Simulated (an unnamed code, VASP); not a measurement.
## KPt in VASP and in the unnamed code

```
K Pt
1.0
     3.52768    0.00000    0.00000
     0.00000    3.52768    0.00000
     0.00000    0.00000    3.52768
K Pt
1 1
Direct
  0.00000 0.00000 0.00000
  0.50000 0.50000 0.50000
```

Change from the starting cell: volume scaled by 0.9, PAW files.

Alike in both runs: task single point; functional r2SCAN; k mesh 10 × 10 × 10; occupations fermi-dirac, width 0.05 eV; no spin polarisation.

|  | VASP | unnamed code |
| --- | --- | --- |
| version | VASP 6.6.1 | unnamed code |
| potentials or method | VASP PAW PBE potentials, release 64 (K_sv, Pt) | PAW with the unnamed code's default frozen-core files, scalar-relativistic |
| plane-wave cutoff (eV) | 520 | 500 |
| valence electrons in the cell | 19 | 27 |

```tsv
	VASP	unnamed code	unnamed code less VASP
pressure (GPa)	5.0	4.6	-0.34
```

VASP's potentials were made for PBE, not for r2SCAN. VASP's potentials hold 19 valence electrons a cell and the unnamed code's 27, so a difference there can come from the potentials and not from the codes.

Spin-orbit coupling is off throughout.

Time and hardware:

- unnamed code: 17 s of wall time on 1 thread of an Arm Neoverse V1, started by `dft run input.yaml --threads 1 --pin off --max-ram 2048MiB --backend cpu --events-out ev --progress --plain --runs-dir out`.

Each run was timed once on a host shared with other jobs, which can slow it. A time includes anything else that the run computed. The unnamed code was a development build. These times show the scale of the cost.
